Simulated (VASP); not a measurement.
Input of a VASP 6.6.1 run:

The input INCAR:

```
PREC = Accurate
ENCUT = 520
EDIFF = 1E-6
ISMEAR = -1
SIGMA = 0.01
LREAL = Auto
LASPH = True
NELM = 120
ALGO = Normal
ISIF = 2
LWAVE = False
LCHARG = False
GGA = PE
NBANDS = 128
GGA_COMPAT = False
```

The input KPOINTS:

```
Automatic mesh
0
Gamma
  1 1 1
```

File POSCAR:

```
TiAl16O24
1.0
    2.4039417600      1.3879164200      4.3742070900
   -4.8078835200      2.7758328500      8.7484141900
    0.0000000000     -5.5516656900      8.7484141900
Al O Ti
16 24 1
Direct
    0.5865695782      0.3023074702      0.2866070554
    0.8218458962      0.4112349357      0.4286441206
    0.1580886465      0.0663495481      0.0749189715
    0.3658603532      0.1704215541      0.1926887171
    0.6674358723      0.3246189220      0.8044744268
    0.8570911441      0.4150758198      0.9084995837
    0.1463250883      0.0697446161      0.5838399807
    0.3633723258      0.1764768021      0.6755171747
    0.6488225044      0.8239152418      0.3249976677
    0.8517659220      0.9194009487      0.4318947499
    0.1719976631      0.6148812368      0.0779823464
    0.3560850095      0.6811923814      0.2004123597
    0.6551336318      0.8323105331      0.8208606027
    0.8472572596      0.9417953012      0.9232372560
    0.1493563180      0.5764592421      0.5772580278
    0.3631355544      0.6805759146      0.6671876489
    0.4351315449      0.0142942090      0.3919871391
    0.9413420451      0.1105402097      0.2694294488
   -0.0903067728      0.3394636686      0.2729716151
    0.7949770741      0.2087913699      0.0144239013
    0.2287374689      0.2814840559      0.4704150653
    0.5948917490      0.4880311905      0.0900281222
    0.4602981989      0.0222979741      0.8804391601
    0.9681434877      0.1257047009      0.7760637477
    0.0662415287      0.3761985434      0.7119102988
    0.7409426946      0.2072400634      0.5709085318
    0.2671511372      0.2893944434      0.9442404037
    0.5588887426      0.4824095629      0.6145838682
    0.4245086587      0.5390301327      0.3879808705
    0.9583225004      0.6324099712      0.2789708518
    0.0487140250      0.8731433824      0.2284238911
    0.7454775709      0.7199200333      0.0421158716
    0.2505652379      0.7876578588      0.4679662487
    0.5557207941      0.9788060389      0.1244716469
    0.4729939239      0.5234679325      0.8582979924
    0.9490636172      0.6284910293      0.7796153920
    0.0623484305      0.8672849453      0.7324031523
    0.7546233352      0.7185980139      0.5374142208
    0.2496371242      0.8050293007      0.9570454236
    0.5646502567      0.9773914681      0.6213356315
    1.0493113772      0.4705029624      0.0397641143
```

Potentials or basis: VASP PAW PBE potentials, release 64 (Al, O, Ti_sv).

Run with:

```bash
$ cat potpaw_PBE.64/Al/POTCAR potpaw_PBE.64/O/POTCAR potpaw_PBE.64/Ti_sv/POTCAR > POTCAR
$ mpirun -np 1 vasp_gam > vasp.out
```

**Question.** What does it give for the largest force?

**Answer.** 1.099 eV/Å.

**Question.** What does it give for the band gap on the k mesh?

**Answer.** 0.85 eV.

Stress tensor (GPa, compression positive):
```
17.94 -0.86 -2.58
-0.86 20.71 -0.34
-2.58 -0.34 20.86
```

Caveat: the k points lie up to 1.22 Å⁻¹ apart, too coarse for converged energies, forces and pressures.

Timing: the PBE single point behind this (41 atoms in its input) took 3.6 min (wall time) on one MPI rank of Intel Xeon 8481C. The host was shared with other jobs, which can slow a run.
